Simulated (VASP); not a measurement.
# InSb (F-43m) in VASP: single point with PBE

Aim: the single point of InSb with PBE.

Program: VASP 6.6.1. These are calculated values, not measurements. Logs are shortened: lines on timing, memory, paths and dates and some standing lists are left out, and cuts for length are marked.

### Step 1. The cell of the first run

Symmetry: F-43m, No. 216, cubic system. The conventional cell has a = 6.479 Å, b = 6.479 Å, c = 6.479 Å, α = 90.00°, β = 90.00°, γ = 90.00°. In (site symmetry -43m) has 4 Sb at 2.81 Å within 3.7 Å. Within 3.7 Å of Sb (site symmetry -43m) lie 4 In at 2.81 Å.

### Step 2. Single point, PBE

INCAR reads:

```
  PREC = Accurate
  ENCUT = 500
  EDIFF = 1E-6
  ISMEAR = 0
  SIGMA = 0.1
  LREAL = False
  LASPH = True
  NELM = 120
  ALGO = Normal
  ISIF = 2
  LWAVE = False
  LCHARG = False
  GGA = PE
  NBANDS = 16
  GGA_COMPAT = False
```

KPOINTS reads:

```
Automatic mesh
0
Gamma
  6 6 6
```

POSCAR reads:

```
InSb
1.0
    0.0000000000      3.2395000000      3.2395000000
    3.2395000000      0.0000000000      3.2395000000
    3.2395000000      3.2395000000      0.0000000000
In Sb
1 1
Direct
    0.0000000000      0.0000000000      0.0000000000
    0.2500000000      0.2500000000      0.2500000000
```

Potentials or basis: VASP PAW PBE potentials, release 64 (In_d, Sb).

The run is started by

```console
cat potpaw_PBE.64/In_d/POTCAR potpaw_PBE.64/Sb/POTCAR > POTCAR
mpirun -np 1 vasp_std > vasp.out
```

OUTCAR:

```text
PREC = Accurate
   ENCUT = 500
   EDIFF = 1E-6
   ISMEAR = 0
   LREAL = False
   LASPH = True
   NELM = 120
   ISIF = 2
   GGA = PE

 ion  position               nearest neighbor table
   1  0.000  0.000  0.000-   2 2.81   2 2.81   2 2.81   2 2.81
   2  0.250  0.250  0.250-   1 2.81   1 2.81   1 2.81   1 2.81

  LATTYP: Found a face centered cubic cell.
 ALAT       =     6.4790000000

  Lattice vectors:

 A1 = (   0.0000000000,   3.2395000000,   3.2395000000)
 A2 = (   3.2395000000,   0.0000000000,   3.2395000000)
 A3 = (   3.2395000000,   3.2395000000,   0.0000000000)

Analysis of symmetry for initial positions (statically):
=====================================================================
 Subroutine PRICEL returns:
 Original cell was already a primitive cell.

 Routine SETGRP: Setting up the symmetry group for a
 face centered cubic supercell.

 Subroutine GETGRP returns: Found 24 space group operations
 (whereof 24 operations were pure point group operations)
 out of a pool of 48 trial point group operations.

The static configuration has the point symmetry T_d .

Analysis of symmetry for dynamics (positions and initial velocities):
=====================================================================
 Subroutine PRICEL returns:
 Original cell was already a primitive cell.

 Routine SETGRP: Setting up the symmetry group for a
 face centered cubic supercell.

 Subroutine GETGRP returns: Found 24 space group operations
 (whereof 24 operations were pure point group operations)
 out of a pool of 48 trial point group operations.

The dynamic configuration has the point symmetry T_d .

 Subroutine INISYM returns: Found 24 space group operations
 (whereof 24 operations are pure point group operations),
 and found     1 'primitive' translations

----------------------------------------------------------------------------------------

                                     Primitive cell

  volume of cell :      67.9930

  direct lattice vectors                    reciprocal lattice vectors
     0.000000000  3.239500000  3.239500000    -0.154344806  0.154344806  0.154344806
     3.239500000  0.000000000  3.239500000     0.154344806 -0.154344806  0.154344806
     3.239500000  3.239500000  0.000000000     0.154344806  0.154344806 -0.154344806

  length of vectors
     4.581344835  4.581344835  4.581344835     0.267333046  0.267333046  0.267333046

  position of ions in fractional coordinates (direct lattice)
     0.000000000  0.000000000  0.000000000
     0.250000000  0.250000000  0.250000000

  ion indices of the primitive-cell ions
   primitive index   ion index
                 1           1
                 2           2

----------------------------------------------------------------------------------------

 KPOINTS: Automatic mesh

Automatic generation of k-mesh.
 Grid dimensions read from file:
 generate k-points for:    6    6    6

 Generating k-lattice:

  Cartesian coordinates                     Fractional coordinates (reciprocal lattice)
    -0.025724134  0.025724134  0.025724134     0.166666667  0.000000000  0.000000000
     0.025724134 -0.025724134  0.025724134     0.000000000  0.166666667  0.000000000
     0.025724134  0.025724134 -0.025724134     0.000000000  0.000000000  0.166666667

  Length of vectors
     0.044555508  0.044555508  0.044555508

  Shift w.r.t. Gamma in fractional coordinates (k-lattice)
     0.000000000  0.000000000  0.000000000

 Subroutine IBZKPT returns following result:
 ===========================================

 Found     16 irreducible k-points:

 Following reciprocal coordinates:
            Coordinates               Weight
  0.000000  0.000000  0.000000      1.000000
  0.166667  0.000000  0.000000      8.000000
  0.333333  0.000000  0.000000      8.000000
  0.500000  0.000000  0.000000      4.000000
  0.166667  0.166667  0.000000      6.000000
  0.333333  0.166667  0.000000     24.000000
[... 8 lines left out ...]
 -0.333333  0.333333  0.166667     24.000000
 -0.333333  0.500000  0.166667     12.000000
   k-points           NKPTS =     16   k-points in BZ     NKDIM =     16   number of bands    NBANDS=     16
   number of dos      NEDOS =    301   number of ions     NIONS =      2
   total plane-waves  NPLWV =  46656
   dimension x,y,z NGX =    36 NGY =   36 NGZ =   36
   dimension x,y,z NGXF=    72 NGYF=   72 NGZF=   72
   ions per type =               1   1
   NGX,Y,Z   is equivalent  to a cutoff of  13.06, 13.06, 13.06 a.u.
   NGXF,Y,Z  is equivalent  to a cutoff of  26.13, 26.13, 26.13 a.u.
 SYSTEM =  unknown system
   PREC   = accura    normal or accurate (medium, high low for compatibility)
   ISTART =      0    job   : 0-new  1-cont  2-samecut
   ICHARG =      2    charge: 1-file 2-atom 10-const
   ISPIN  =      1    spin polarized calculation?
   LNONCOLLINEAR =      F non collinear calculations
   LSORBIT =      F    spin-orbit coupling
   LASPH  =      T    aspherical Exc in radial PAW
   ENCUT  =  500.0 eV  36.75 Ry    6.06 a.u.   8.35  8.35  8.35*2*pi/ulx,y,z
   NELM   =    120;   NELMIN=  2; NELMDL= -5     # of ELM steps
   EDIFF  = 0.1E-05   stopping-criterion for ELM
   LREAL  =      F    real-space projection
   EDIFFG = 0.1E-04   stopping-criterion for IOM
   NSW    =      0    number of steps for IOM
   IBRION =     -1    ionic relax: 0-MD 1-quasi-New 2-CG
   NFREE  =      0    steps in history (QN), initial steepest desc. (CG)
   ISIF   =      2    stress and relaxation
   ISYM   =      2    0-nonsym 1-usesym 2-fastsym
   POTIM  = 0.5000    time-step for ionic-motion
   TEBEG  =    0.0;   TEEND  =   0.0 temperature during run
   PSTRESS=    0.0 pullay stress
   NELECT =      18.0000    total number of electrons
   NUPDOWN=      -1.0000    fix difference up-down
   EMIN   =  10.00;   EMAX   =-10.00  energy-range for DOS
   EFERMI =   0.00;   METHOD = LEGACY
   ISMEAR =     0;   SIGMA  =   0.10  broadening in eV -4-tet -1-fermi 0-gaus
   EFERMI_NEDOS =   21; number of points for ismear=-14 and -15
   IALGO  =     38    algorithm
   IMIX   =      4    mixing-type and parameters
     AMIX     =   0.40;   BMIX     =  1.00
     AMIX_MAG =   1.60;   BMIX_MAG =  1.00
  volume/ion in A,a.u.               =      34.00       229.42
  Fermi-wavevector in a.u.,A,eV,Ry     =   1.051181  1.986445 15.034198  1.104982
  Thomas-Fermi vector in A             =   2.186214
   LORBIT       =      0    0 simple, 1 ext, 2 COOP (PROOUT), +10 PAW based schemes
   GGA     = PE    functional components
   LHFCALC =     F    Hartree Fock is set to
   AEXX    =    0.0000 exact exchange contribution
   IVDW    =     0    specifies the selected vdW correction
   LEPSILON=     F    determine dielectric tensor
   LRPA    =     F    only Hartree local field effects (RPA)
 non-spin polarized calculation
 Gauss-broadening in eV      SIGMA  =   0.10
  energy-cutoff  :      500.00
  volume of cell :       67.99
 maximum number of plane-waves:      1759
 NGX is ok and might be reduce to    36

 number of electron      17.9999993 magnetization

 Free energy of the ion-electron system (eV)
  ---------------------------------------------------
  ext. energy  EPLUGINS =         0.00000000
  ---------------------------------------------------
  free energy    TOTEN  =        -6.88488795 eV

  energy without entropy =       -6.88417208  energy(sigma->0) =       -6.88453001

 E-fermi :   5.1434     XC(G=0):  -8.6813

 val. band max:        5.1128829131   @ k =   0.0000   0.0000   0.0000
 cond. band min:       5.6483207057   @ k =   0.5000   0.0000   0.0000
 fundamental gap:      0.5354377926
 Fermi energy:         5.1433960916

 k-point     1 :       0.0000    0.0000    0.0000
  band No.  band energies     occupation
      1      -9.4994      2.00000
      2      -9.4994      2.00000
      3      -9.4994      2.00000
      4      -9.4145      2.00000
      5      -9.4145      2.00000
      6      -5.6049      2.00000
[... 8 lines left out ...]
     15      13.3891      0.00000
     16      13.3891      0.00000

 k-point     2 :       0.1667    0.0000    0.0000
  band No.  band energies     occupation
      1      -9.5114      2.00000
      2      -9.4940      2.00000
      3      -9.4940      2.00000
      4      -9.4148      2.00000
      5      -9.4148      2.00000
      6      -5.3559      2.00000
[... 8 lines left out ...]
     15      12.4280      0.00000
     16      12.4280      0.00000

 k-point     3 :       0.3333    0.0000    0.0000
  band No.  band energies     occupation
      1      -9.5349      2.00000
      2      -9.4845      2.00000
      3      -9.4845      2.00000
      4      -9.4140      2.00000
      5      -9.4140      2.00000
      6      -4.7110      2.00000
[... 8 lines left out ...]
     15      12.8461      0.00000
     16      12.8461      0.00000

 k-point     4 :       0.5000    0.0000    0.0000
  band No.  band energies     occupation
      1      -9.5465      2.00000
      2      -9.4806      2.00000
      3      -9.4806      2.00000
      4      -9.4127      2.00000
      5      -9.4127      2.00000
      6      -4.2374      2.00000
[... 8 lines left out ...]
     15      14.2989      0.00000
     16      14.2989      0.00000
[... 172 lines left out ...]
 k-point    14 :       0.5000    0.3333    0.1667
  band No.  band energies     occupation
      1      -9.5558      2.00000
      2      -9.4738      2.00000
      3      -9.4682      2.00000
      4      -9.4229      2.00000
      5      -9.4106      2.00000
      6      -4.1833      2.00000
[... 8 lines left out ...]
     15      13.9527      0.00000
     16      15.3835      0.00000

 k-point    15 :      -0.3333    0.3333    0.1667
  band No.  band energies     occupation
      1      -9.5611      2.00000
      2      -9.4729      2.00000
      3      -9.4635      2.00000
      4      -9.4214      2.00000
      5      -9.4126      2.00000
      6      -3.7894      2.00000
[... 8 lines left out ...]
     15      14.7369      0.00000
     16      15.2057      0.00000

 k-point    16 :      -0.3333    0.5000    0.1667
  band No.  band energies     occupation
      1      -9.5699      2.00000
      2      -9.4663      2.00000
      3      -9.4574      2.00000
      4      -9.4270      2.00000
      5      -9.4098      2.00000
      6      -3.5981      2.00000
[... 8 lines left out ...]
     15      14.8955      0.00000
     16      15.6072      0.00000

------------------------ aborting loop because EDIFF is reached ----------------------------------------

  FORCE on cell =-STRESS in cart. coord.  units (eV):
  Direction    XX          YY          ZZ          XY          YZ          ZX
  --------------------------------------------------------------------------------------
  -------------------------------------------------------------------------------------
  Total        1.3491522      1.3491522      1.3491522      0.0000000      0.0000000      0.0000000
  in kB       31.7912473     31.7912473     31.7912473      0.0000000      0.0000000      0.0000000
  external PRESSURE =      31.7912473 kB  Pullay stress =       0.0000000 kB

 VOLUME and BASIS-vectors are now :
 -----------------------------------------------------------------------------
  energy-cutoff  :      500.00
  volume of cell :       67.99
      direct lattice vectors                 reciprocal lattice vectors
     0.000000000  3.239500000  3.239500000    -0.154344806  0.154344806  0.154344806
     3.239500000  0.000000000  3.239500000     0.154344806 -0.154344806  0.154344806
     3.239500000  3.239500000  0.000000000     0.154344806  0.154344806 -0.154344806

 POSITION                                       TOTAL-FORCE (eV/Angst)
 -----------------------------------------------------------------------------------
      0.00000      0.00000      0.00000         0.000000     -0.000000     -0.000000
      1.61975      1.61975      1.61975        -0.000000      0.000000      0.000000
 -----------------------------------------------------------------------------------
    total drift:                                0.000000      0.000000      0.000000

  FREE ENERGIE OF THE ION-ELECTRON SYSTEM (eV)
  ---------------------------------------------------
  free  energy   TOTEN  =        -6.8848879486 eV

  energy  without entropy=       -6.8841720788  energy(sigma->0) =       -6.88453001
```

Wall time 20 s (1 thread of Intel Xeon 8481C, shared host); peak memory 0.21 GiB.

What came out:

- Free energy: -6.8849 eV
- Pressure: 3.2 GPa
- Band gap on the k mesh: zero (filled and empty bands touch)

Levels at points of the mesh, in eV from the Fermi level:
```csv
k point,band 5,band 6,band 7,band 8,band 9,band 10,band 11,band 12,band 13,band 14
"(0.00, 0.00, 0.00)",-14.56,-10.75,-0.22,-0.03,-0.03,-0.03,2.92,2.92,2.92,5.70
"(0.50, 0.00, 0.00)",-14.56,-9.38,-5.65,-1.04,-1.04,0.50,3.78,3.78,6.06,8.25
"(0.50, 0.50, 0.00)",-14.55,-8.77,-5.95,-2.30,-2.30,1.30,1.31,8.12,8.12,8.78
```

Caveat: the cell stands under pressure; semilocal functionals underestimate gaps, and a narrow one can read as zero; spin-orbit coupling is left out, which moves the levels of the heavy elements.

The gap in the log of VASP goes by the Fermi energy; the results here count the filled bands.